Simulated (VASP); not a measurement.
Input of a VASP 6.6.1 run:

INCAR

```
  PREC = Accurate
  ENCUT = 520
  EDIFF = 1E-6
  ISMEAR = -1
  SIGMA = 0.02
  LREAL = False
  LASPH = True
  NELM = 100
  ALGO = Normal
  ISIF = 2
  LWAVE = False
  LCHARG = True
  LDIPOL = True
  IDIPOL = 3
  DIPOL = 0.5 0.5 0.299
  GGA = PE
  LELF = True
  LVHAR = True
  LVACPOTAV = True
  NBANDS = 18
```

KPOINTS

```
regular mesh
0
Gamma
  12 12 1
```

Contents of POSCAR:

```
PtSe2
1.0
    3.7027862415      0.0000000000      0.0000000000
   -1.8513931207      3.2067069499      0.0000000000
    0.0000000000      0.0000000000     30.0620632936
Pt Se
1 2
Direct
    0.0000000000      0.0000000000      0.2993806484
    0.3333333333      0.6666666667      0.3432360097
    0.6666666667      0.3333333333      0.2555252870
```

Potentials or basis: VASP PAW PBE potentials, release 64 (Pt, Se).

Run with:

```bash
$ cat potpaw_PBE.64/Pt/POTCAR potpaw_PBE.64/Se/POTCAR > POTCAR
$ mpirun -np 1 vasp_std > vasp.out
```

(1) Predict the band gap on the k mesh.

(2) Estimate the largest force.

Results:

(1) 1.38 eV, indirect (least direct gap 1.67 eV).

(2) 0.175 eV/Å.

Caveat: spin-orbit coupling is left out, which moves the levels of the heavy elements.

Time and hardware: the PBE single point behind this (3 atoms in its input) took 3 min on one MPI rank of Intel Xeon Platinum 8259CL (Skylake/Cascade Lake). The host was shared with other jobs.
